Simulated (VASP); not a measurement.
# CoPtO2 (R-3m) in VASP: notebook

Runs on CoPtO2. Level: PBEsol. Tasks: single point, relaxation of shape and atoms at fixed volume.

Program: VASP 6.6.1. These are calculated values, not measurements. Logs are shortened: lines on timing, memory, paths and dates and some standing lists are left out, and cuts for length are marked.

## Step 1: The cell of the first run

The structure is trigonal, space group R-3m (No. 166). Conventional cell: a = 2.698 Å, b = 2.698 Å, c = 18.121 Å, α = 90.00°, β = 90.00°, γ = 120.00°. Within 2.5 Å of Co (site symmetry -3m) lie 6 O at 1.85 Å. Pt (site symmetry -3m) has 2 O at 2.02 Å and 6 Pt at 2.70 Å within 2.7 Å. Within 2.7 Å of O (site symmetry 3m) lie 3 Co at 1.85 Å and 1 Pt at 2.02 Å and 9 O at 2.54 to 2.70 Å.

## Step 2: Single point, PBEsol (biaxial strain in the a-b plane: -4.0 %)

INCAR reads:

```
SYSTEM = CoPtO2
PREC = Accurate ; ENCUT = 520
EDIFF = 1E-6 ; ISMEAR = 0
SIGMA = 0.1 ; LREAL = .False.
LASPH = .True. ; NELM = 60
ALGO = Normal ; ISIF = 2
LWAVE = .False. ; LCHARG = .False.
GGA = PS ; NBANDS = 58
```

KPOINTS reads:

```
regular mesh
0
Gamma
  12 12 2
  0 0 0
```

POSCAR reads:

```
CoPtO2
1.0
    2.6977757979      0.0000000000      0.0000000000
   -1.3488878989      2.3363423747      0.0000000000
    0.0000000000      0.0000000000     18.1213383746
Co Pt O
3 3 6
Direct
    0.6666666667      0.3333333333      0.8333333333
    0.3333333333      0.6666666667      0.1666666667
    0.0000000000      0.0000000000      0.5000000000
    0.0000000000      0.0000000000      0.0000000000
    0.6666666667      0.3333333333      0.3333333333
    0.3333333333      0.6666666667      0.6666666667
    0.0000000000      0.0000000000      0.8886269083
    0.3333333333      0.6666666667      0.7780397584
    0.6666666667      0.3333333333      0.2219602416
    0.0000000000      0.0000000000      0.1113730917
    0.3333333333      0.6666666667      0.5552935749
    0.6666666667      0.3333333333      0.4447064251
```

Potentials or basis: VASP PAW PBE potentials, release 64 (Co, Pt, O).

Launch:

```sh
$ cat potpaw_PBE.64/Co/POTCAR potpaw_PBE.64/Pt/POTCAR potpaw_PBE.64/O/POTCAR > POTCAR
$ mpirun -np 1 vasp_std > vasp.out
```

OUTCAR:

```text
SYSTEM = CoPtO2
   PREC = Accurate
   ENCUT = 520
   EDIFF = 1E-6
   ISMEAR = 0
   LREAL = .False.
   LASPH = .True.
   NELM = 60
   ISIF = 2
   GGA = PS

 ion  position               nearest neighbor table
   1  0.667  0.333  0.833-   8 1.85   8 1.85   8 1.85   7 1.85   7 1.85   7 1.85
   2  0.333  0.667  0.167-   9 1.85   9 1.85   9 1.85  10 1.85  10 1.85  10 1.85
   3  0.000  0.000  0.500-  11 1.85  12 1.85  11 1.85  12 1.85  12 1.85  11 1.85
   4  0.000  0.000  0.000-   7 2.02  10 2.02
   5  0.667  0.333  0.333-   9 2.02  12 2.02
   6  0.333  0.667  0.667-   8 2.02  11 2.02
   7  0.000  0.000  0.889-   1 1.85   1 1.85   1 1.85   4 2.02
   8  0.333  0.667  0.778-   1 1.85   1 1.85   1 1.85   6 2.02
   9  0.667  0.333  0.222-   2 1.85   2 1.85   2 1.85   5 2.02
  10  0.000  0.000  0.111-   2 1.85   2 1.85   2 1.85   4 2.02
  11  0.333  0.667  0.555-   3 1.85   3 1.85   3 1.85   6 2.02
  12  0.667  0.333  0.445-   3 1.85   3 1.85   3 1.85   5 2.02

  LATTYP: Found a hexagonal cell.
 ALAT       =     2.6977757979
 C/A-ratio  =     6.7171402415

  Lattice vectors:

 A1 = (   2.6977757979,   0.0000000000,   0.0000000000)
 A2 = (  -1.3488878989,   2.3363423747,   0.0000000000)
 A3 = (   0.0000000000,   0.0000000000,  18.1213383746)

Analysis of symmetry for initial positions (statically):
=====================================================================
 Subroutine PRICEL returns following result:

  LATTYP: Found a trigonal (rhomboedric) cell.
 ALAT       =     6.2380275319
 COS(alpha) =     0.9064837380

  Lattice vectors:

 A1 = (   1.3488878992,  -0.7787807917,  -6.0404461261)
 A2 = (  -1.3488878995,  -0.7787807913,  -6.0404461225)
 A3 = (   0.0000000003,   1.5575615830,  -6.0404461261)

   3 primitive cells build up your supercell.

 Routine SETGRP: Setting up the symmetry group for a
 hexagonal supercell.

 Subroutine GETGRP returns: Found 12 space group operations
 (whereof 12 operations were pure point group operations)
 out of a pool of 24 trial point group operations.

The static configuration has the point symmetry D_3d.

Analysis of symmetry for dynamics (positions and initial velocities):
=====================================================================
 Subroutine PRICEL returns following result:

  LATTYP: Found a trigonal (rhomboedric) cell.
 ALAT       =     6.2380275319
 COS(alpha) =     0.9064837380

  Lattice vectors:

[... 122 lines left out ...]
   NFREE  =      0    steps in history (QN), initial steepest desc. (CG)
   ISIF   =      2    stress and relaxation
   ISYM   =      2    0-nonsym 1-usesym 2-fastsym
   POTIM  = 0.5000    time-step for ionic-motion
   TEBEG  =    0.0;   TEEND  =   0.0 temperature during run
   PSTRESS=    0.0 pullay stress
   NELECT =      93.0000    total number of electrons
   NUPDOWN=      -1.0000    fix difference up-down
   EMIN   =  10.00;   EMAX   =-10.00  energy-range for DOS
   EFERMI =   0.00;   METHOD = LEGACY
   ISMEAR =     0;   SIGMA  =   0.10  broadening in eV -4-tet -1-fermi 0-gaus
   EFERMI_NEDOS =   21; number of points for ismear=-14 and -15
   IALGO  =     38    algorithm
   IMIX   =      4    mixing-type and parameters
     AMIX     =   0.40;   BMIX     =  1.00
     AMIX_MAG =   1.60;   BMIX_MAG =  1.00
  volume/ion in A,a.u.               =       9.52        64.23
  Fermi-wavevector in a.u.,A,eV,Ry     =   1.528709  2.888842 31.796169  2.336953
  Thomas-Fermi vector in A             =   2.636431
   LORBIT       =      0    0 simple, 1 ext, 2 COOP (PROOUT), +10 PAW based schemes
   GGA     = PS    functional components
   LHFCALC =     F    Hartree Fock is set to
   AEXX    =    0.0000 exact exchange contribution
   IVDW    =     0    specifies the selected vdW correction
   LEPSILON=     F    determine dielectric tensor
   LRPA    =     F    only Hartree local field effects (RPA)
 non-spin polarized calculation
 Gauss-broadening in eV      SIGMA  =   0.10
  energy-cutoff  :      520.00
  volume of cell :      114.22
 maximum number of plane-waves:      3126
 NGX is ok and might be reduce to    20
   NGX =  9   NGY =  9   NGZ = 67

 number of electron      93.0000002 magnetization

 Free energy of the ion-electron system (eV)
  ---------------------------------------------------
  ext. energy  EPLUGINS =         0.00000000
  ---------------------------------------------------
  free energy    TOTEN  =       -85.56957053 eV

  energy without entropy =      -85.54974913  energy(sigma->0) =      -85.55965983

 E-fermi :  10.0037     XC(G=0): -13.3896

 val. band max:       10.0012758127   @ k =   0.5000   0.0000   0.0000
 cond. band min:      10.0151801927   @ k =   0.3333   0.0833   0.5000
 fundamental gap:      0.0139043800
 Fermi energy:        10.0037164853

 k-point     1 :       0.0000    0.0000    0.0000
  band No.  band energies     occupation
      1     -12.3517      2.00000
      2     -12.2039      2.00000
      3     -12.2039      2.00000
      4     -10.6399      2.00000
      5     -10.6398      2.00000
      6     -10.3896      2.00000
[... 1453 lines left out ...]
     57      13.5589      0.00000
     58      18.7165      0.00000

 [... further k-points ...]
[... 5 lines left out ...]
  --------------------------------------------------------------------------------------
  -------------------------------------------------------------------------------------
  Total       16.3590841     16.3590841      0.3754851      0.0000000      0.0000000     -0.0000000
  in kB      229.4758338    229.4758338      5.2670893      0.0000000      0.0000000     -0.0000000
  external PRESSURE =     154.7395856 kB  Pullay stress =       0.0000000 kB

 VOLUME and BASIS-vectors are now :
 -----------------------------------------------------------------------------
  energy-cutoff  :      520.00
  volume of cell :      114.22
      direct lattice vectors                 reciprocal lattice vectors
     2.697775798  0.000000000  0.000000000     0.370675725  0.214009730  0.000000000
    -1.348887899  2.336342375  0.000000000     0.000000000  0.428019459  0.000000000
     0.000000000  0.000000000 18.121338375     0.000000000  0.000000000  0.055183562

 POSITION                                       TOTAL-FORCE (eV/Angst)
 -----------------------------------------------------------------------------------
      1.34889      0.77878     15.10112        -0.000000      0.000000     -0.000000
     -0.00000      1.55756      3.02022        -0.000000      0.000000     -0.000000
      0.00000      0.00000      9.06067         0.000000      0.000000     -0.000000
      0.00000      0.00000      0.00000         0.000000      0.000000     -0.000000
      1.34889      0.77878      6.04045         0.000000      0.000000     -0.000000
     -0.00000      1.55756     12.08089        -0.000000      0.000000     -0.000000
      0.00000      0.00000     16.10311        -0.000000      0.000000      0.490675
     -0.00000      1.55756     14.09912        -0.000000     -0.000000     -0.490675
      1.34889      0.77878      4.02222        -0.000000      0.000000      0.490675
      0.00000      0.00000      2.01823         0.000000     -0.000000     -0.490675
     -0.00000      1.55756     10.06266        -0.000000      0.000000      0.490675
      1.34889      0.77878      8.05868         0.000000     -0.000000     -0.490675
 -----------------------------------------------------------------------------------
    total drift:                                0.000000     -0.000000      0.000000

  FREE ENERGIE OF THE ION-ELECTRON SYSTEM (eV)
  ---------------------------------------------------
  free  energy   TOTEN  =       -85.5695705318 eV

  energy  without entropy=      -85.5497491335  energy(sigma->0) =      -85.55965983
```

OSZICAR:

```text
N       E                     dE             d eps       ncg     rms          rms(c)
DAV:   1     0.107250684613E+04    0.10725E+04   -0.43849E+04  4432   0.185E+03
DAV:   2     0.528989583748E+02   -0.10196E+04   -0.94481E+03  4734   0.493E+02
DAV:   3    -0.919151224877E+02   -0.14481E+03   -0.13364E+03  4788   0.200E+02
DAV:   4    -0.996974113925E+02   -0.77823E+01   -0.76389E+01  5040   0.478E+01
DAV:   5    -0.999501861184E+02   -0.25277E+00   -0.25241E+00  5576   0.813E+00    0.530E+01
DAV:   6    -0.101162222154E+03   -0.12120E+01   -0.99162E+01  5898   0.115E+02    0.567E+01
DAV:   7    -0.959913880191E+02    0.51708E+01   -0.83296E+01  5622   0.186E+02    0.512E+01
DAV:   8    -0.861490032413E+02    0.98424E+01   -0.18134E+01  6752   0.388E+01    0.947E+00
DAV:   9    -0.856354484866E+02    0.51355E+00   -0.17791E+00  6462   0.125E+01    0.397E+00
DAV:  10    -0.856143274179E+02    0.21121E-01   -0.12869E-01  5600   0.220E+00    0.273E+00
DAV:  11    -0.855706514848E+02    0.43676E-01   -0.47384E-02  6590   0.338E+00    0.741E-01
DAV:  12    -0.855717483906E+02   -0.10969E-02   -0.62848E-03  5208   0.570E-01    0.687E-01
DAV:  13    -0.855696124752E+02    0.21359E-02   -0.21318E-03  6468   0.880E-01    0.236E-01
DAV:  14    -0.855695808513E+02    0.31624E-04   -0.53289E-04  5054   0.140E-01    0.782E-02
DAV:  15    -0.855695710766E+02    0.97746E-05   -0.48391E-05  5798   0.594E-02    0.638E-02
DAV:  16    -0.855695705318E+02    0.54486E-06   -0.81821E-06  6260   0.240E-02
   1 F= -.85569571E+02 E0= -.85559660E+02  d E =-.198214E-01
```

stdout:

```text
POSCAR found type information on POSCAR CoPtO
 POSCAR found :  3 types and      12 ions
 scaLAPACK will be used
 -----------------------------------------------------------------------------
|                                                                             |
|                                                                             |
|     You enforced a specific xc type in the INCAR file but a different       |
|     I HOPE YOU KNOW WHAT YOU ARE DOING!                                     |
|                                                                             |
 -----------------------------------------------------------------------------

 LDA part: xc-table for (Slater+PW92), standard interpolation
 POSCAR, INCAR and KPOINTS ok, starting setup
 FFT: planning ... GRIDC
 FFT: planning ... GRID_SOFT
 FFT: planning ... GRID
 WAVECAR not read
 entering main loop
```

It took 6 min on 1 thread of Intel Xeon Platinum 8375C at 2.90GHz (Ice Lake), shared host; peak memory 0.36 GiB.

What came out:

```
Free energy            : -85.5696 eV
Pressure               : 15.5 GPa
Largest force          : 0.491 eV/Å
Band gap on the k mesh : zero (an odd number of electrons rules out a gap without spin polarisation)
```

Forces in eV/Å, atoms in the order of the input:
```
Co   0.000  0.000  0.000
Co   0.000  0.000  0.000
Co   0.000  0.000  0.000
Pt   0.000  0.000  0.000
Pt   0.000  0.000  0.000
Pt   0.000  0.000  0.000
O    0.000  0.000  0.491
O    0.000  0.000 -0.491
O    0.000  0.000  0.491
O    0.000  0.000 -0.491
O    0.000  0.000  0.491
O    0.000  0.000 -0.491
```

Caveat: the cell differs from its parent crystal (biaxial strain in the a-b plane: -4.0 %); the stress differs along the axes, from 1 to 23 GPa; the PAW data sets were made with another functional, which shifts forces and pressure a little; spin-orbit coupling is left out, which moves the levels of the heavy elements; an odd number of electrons without spin polarisation forces a metal; a magnetic or distorted state may lie lower; the run has no spin polarisation; semilocal functionals often make such compounds metallic where correlation or magnetic order opens a gap, which also shifts bond lengths.

## Step 3: Single point, PBEsol (biaxial strain in the a-b plane: -4.0 %, then relaxed in part)

INCAR reads:

```
SYSTEM = CoPtO2
PREC = Accurate
ENCUT = 520
EDIFF = 1E-7
ISMEAR = 0
SIGMA = 0.1
LREAL = .FALSE.
LASPH = .TRUE.
NELM = 80
ALGO = Normal
ISIF = 2
LWAVE = .FALSE.
LCHARG = .FALSE.
GGA = PS
NBANDS = 58
```

KPOINTS reads:

```
regular mesh
0
G
  12 12 2
  0 0 0
```

POSCAR reads:

```
CoPtO2
1.0
    2.6977757979      0.0000000000      0.0000000000
   -1.3488878989      2.3363423747      0.0000000000
    0.0000000000      0.0000000000     18.1367525548
Co Pt O
3 3 6
Direct
    0.6666666667      0.3333333333      0.8333333333
    0.3333333333      0.6666666667      0.1666666667
    0.0000000000      0.0000000000      0.5000000000
    0.0000000000      0.0000000000      0.0000000000
    0.6666666667      0.3333333333      0.3333333333
    0.3333333333      0.6666666667      0.6666666667
    0.0000000000      0.0000000000      0.8895632044
    0.3333333333      0.6666666667      0.7771034622
    0.6666666667      0.3333333333      0.2228965378
    0.0000000000      0.0000000000      0.1104367956
    0.3333333333      0.6666666667      0.5562298711
    0.6666666667      0.3333333333      0.4437701289
```

Potentials or basis: VASP PAW PBE potentials, release 64 (Co, Pt, O).

Launch:

```sh
$ cat potpaw_PBE.64/Co/POTCAR potpaw_PBE.64/Pt/POTCAR potpaw_PBE.64/O/POTCAR > POTCAR
$ mpirun -np 1 vasp_std > vasp.out
```

Run time: 6.7 min. Hardware: 1 thread of Intel Xeon Platinum 8375C at 2.90GHz (Ice Lake), shared host; peak memory 0.36 GiB.

Results (log left out):

```yaml
Free_energy: -85.5953 eV
Pressure: 14.5 GPa
Largest_force: 0.004 eV/Å
Band_gap_on_the_k_mesh: zero (an odd number of electrons rules out a gap without spin polarisation)
```

Forces in eV/Å, atoms in the order of the input:
```
Co   0.000  0.000  0.000
Co   0.000  0.000  0.000
Co   0.000  0.000  0.000
Pt   0.000  0.000  0.000
Pt   0.000  0.000  0.000
Pt   0.000  0.000  0.000
O    0.000  0.000  0.004
O    0.000  0.000 -0.004
O    0.000  0.000  0.004
O    0.000  0.000 -0.004
O    0.000  0.000  0.004
O    0.000  0.000 -0.004
```

Stress tensor (GPa, compression positive):
```
21.34  0.00  0.00
 0.00 21.34  0.00
 0.00  0.00  0.80
```

Levels at points of the mesh, in eV from the Fermi level:
| k point | band 44 | band 45 | band 46 | band 47 | band 48 | band 49 | band 50 | band 51 | band 52 | band 53 |
| --- | --- | --- | --- | --- | --- | --- | --- | --- | --- | --- |
| (0.00, 0.00, 0.00) | -1.46 | -1.19 | -1.19 | -1.19 | -1.19 | 1.37 | 1.37 | 1.37 | 1.37 | 1.67 |
| (0.50, 0.00, 0.00) | 0.10 | 0.10 | 0.10 | 0.53 | 0.53 | 1.30 | 1.30 | 1.60 | 1.61 | 1.61 |
| (0.00, 0.00, 0.50) | -1.62 | -1.62 | -1.30 | -0.97 | -0.97 | 1.25 | 1.25 | 1.58 | 1.58 | 1.58 |
| (0.50, 0.00, 0.50) | 0.10 | 0.10 | 0.14 | 0.14 | 1.08 | 1.09 | 1.18 | 1.50 | 1.50 | 1.96 |

Caveat: the cell differs from its parent crystal (biaxial strain in the a-b plane: -4.0 %, then relaxed in part); the stress differs along the axes, from 1 to 21 GPa; the PAW data sets were made with another functional, which shifts forces and pressure a little; spin-orbit coupling is left out, which moves the levels of the heavy elements; an odd number of electrons without spin polarisation forces a metal; a magnetic or distorted state may lie lower; the run has no spin polarisation; semilocal functionals often make such compounds metallic where correlation or magnetic order opens a gap, which also shifts bond lengths. Spin polarisation is off, so any magnetic state and its effect on volume and gap are missing.

## Step 4: Single point, PBEsol (biaxial strain in the a-b plane: -2.0 %, then relaxed in part)

INCAR: that of step 3 with these lines changed.

```diff
@@ -8,3 +8,3 @@
 LASPH = .TRUE.
-NELM = 80
+NELM = 100
 ALGO = Normal
```

KPOINTS reads:

```
Automatic mesh
0
G
  12 12 2
  0 0 0
```

POSCAR reads:

```
CoPtO2
1.0
    2.7539794603      0.0000000000      0.0000000000
   -1.3769897302      2.3850161741      0.0000000000
    0.0000000000      0.0000000000     17.9228472466
Co Pt O
3 3 6
Direct
    0.6666666667      0.3333333333      0.8333333333
    0.3333333333      0.6666666667      0.1666666667
    0.0000000000      0.0000000000      0.5000000000
    0.0000000000      0.0000000000      0.0000000000
    0.6666666667      0.3333333333      0.3333333333
    0.3333333333      0.6666666667      0.6666666667
    0.0000000000      0.0000000000      0.8886269083
    0.3333333333      0.6666666667      0.7780397584
    0.6666666667      0.3333333333      0.2219602416
    0.0000000000      0.0000000000      0.1113730917
    0.3333333333      0.6666666667      0.5552935749
    0.6666666667      0.3333333333      0.4447064251
```

Launch:

```sh
$ cat potpaw_PBE.64/Co/POTCAR potpaw_PBE.64/Pt/POTCAR potpaw_PBE.64/O/POTCAR > POTCAR
$ mpirun -np 1 vasp_std > vasp.out
```

Wall time 6.6 min (1 thread of Intel Xeon Platinum 8375C at 2.90GHz (Ice Lake), shared host); peak memory 0.36 GiB.

It converged, with:

- Free energy: -86.0474 eV
- Pressure: 6.5 GPa
- Largest force: 0.004 eV/Å
- Band gap on the k mesh: zero (an odd number of electrons rules out a gap without spin polarisation)

Forces on the atoms (eV/Å):
```
Co   0.000  0.000  0.000
Co   0.000  0.000  0.000
Co   0.000  0.000  0.000
Pt   0.000  0.000  0.000
Pt   0.000  0.000  0.000
Pt   0.000  0.000  0.000
O    0.000  0.000 -0.004
O    0.000  0.000  0.004
O    0.000  0.000 -0.004
O    0.000  0.000  0.004
O    0.000  0.000 -0.004
O    0.000  0.000  0.004
```

Stress tensor (GPa, compression positive):
```
9.41 0.00 0.00
0.00 9.41 0.00
0.00 0.00 0.78
```

Levels at points of the mesh, in eV from the Fermi level:
```tsv
k point	band 44	band 45	band 46	band 47	band 48	band 49	band 50	band 51	band 52	band 53
(0.00, 0.00, 0.00)	-1.23	-1.14	-1.14	-1.14	-1.14	1.44	1.44	1.44	1.44	1.75
(0.50, 0.00, 0.00)	0.00	0.00	0.05	0.55	0.55	1.33	1.33	1.61	1.61	1.64
(0.00, 0.00, 0.50)	-1.58	-1.58	-1.09	-0.91	-0.91	1.31	1.31	1.65	1.65	1.65
(0.50, 0.00, 0.50)	0.00	0.00	0.17	0.17	1.03	1.16	1.21	1.54	1.54	1.99
```

Caveat: the cell differs from its parent crystal (biaxial strain in the a-b plane: -2.0 %, then relaxed in part); the stress differs along the axes, from 1 to 9 GPa; the PAW data sets were made with another functional, which shifts forces and pressure a little; spin-orbit coupling is left out, which moves the levels of the heavy elements; an odd number of electrons without spin polarisation forces a metal; a magnetic or distorted state may lie lower; the run has no spin polarisation; semilocal functionals often make such compounds metallic where correlation or magnetic order opens a gap, which also shifts bond lengths.

(Part 1 of 2 ends here.)

The gap in the log of VASP goes by the Fermi energy; the results here count the filled bands.